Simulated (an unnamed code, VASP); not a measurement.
Two plane-wave programs on MnSi

```
CELL_PARAMETERS angstrom
4.55613 0.00000 0.00000
0.00000 4.55613 0.00000
0.00000 0.00000 4.55613
ATOMIC_POSITIONS crystal
Mn 0.13830 0.13830 0.13830
Mn 0.36170 0.86170 0.63830
Mn 0.63830 0.36170 0.86170
Mn 0.86170 0.63830 0.36170
Si 0.84610 0.84610 0.84610
Si 0.65390 0.15390 0.34610
Si 0.34610 0.65390 0.15390
Si 0.15390 0.34610 0.65390
```

Alike in both runs: task electric field gradients; functional PBE; k mesh 7 × 7 × 7; occupations fermi-dirac, width 0.05 eV; collinear spin.

```csv
,VASP,unnamed code
version,VASP 6.6.1,unnamed code
potentials or method,"VASP PAW PBE potentials, release 64 (Mn_pv, Si)","plane-wave PAW, scalar-relativistic"
plane-wave cutoff (eV),520,420
valence electrons in the cell,68,76
```

The unnamed code gave:

- pressure (GPa): -5.5
- rms of the force components (eV/Å): 0.128
- net moment per atom (μB): 0.50
- size of the moment on the site where the two differ most (μB): 1.01
- size of Vzz on the site where it differs most (V/Å²): 2.6

Problem. Which values does VASP return?

Solution. Pressure (GPa): -5.5; rms of the force components (eV/Å): 0.123; net moment per atom (μB): 0.50; size of the moment on the site where the two differ most (μB): 1.06; size of Vzz on the site where it differs most (V/Å²): 0.9.

Site moments also hang on the region over which each program counts them. Atom by atom the forces differ by 0.005 eV/Å (rms over components). The functional is the same, so the differences come from potentials, cutoffs and numerics. VASP's potentials hold 68 valence electrons a cell and the unnamed code's 76, so a difference there can come from the potentials and not from the codes.

Run times:

|  | VASP | unnamed code |
| --- | --- | --- |
| wall time | not given | 53 s |
| run on | 1 core | 1 thread |
| processor | Intel Xeon 8259CL | Arm Neoverse V2 |
| launch command | `mpirun -np 1 vasp_std > vasp.out` | `dft run input.yaml --threads 1 --pin off --max-ram 3072MiB --backend cpu --events-out ev --progress --plain --runs-dir out` |

Each run was timed once on a host shared with other jobs, which can slow it. A run may also have computed things that aren't shown. The unnamed code was a development build.
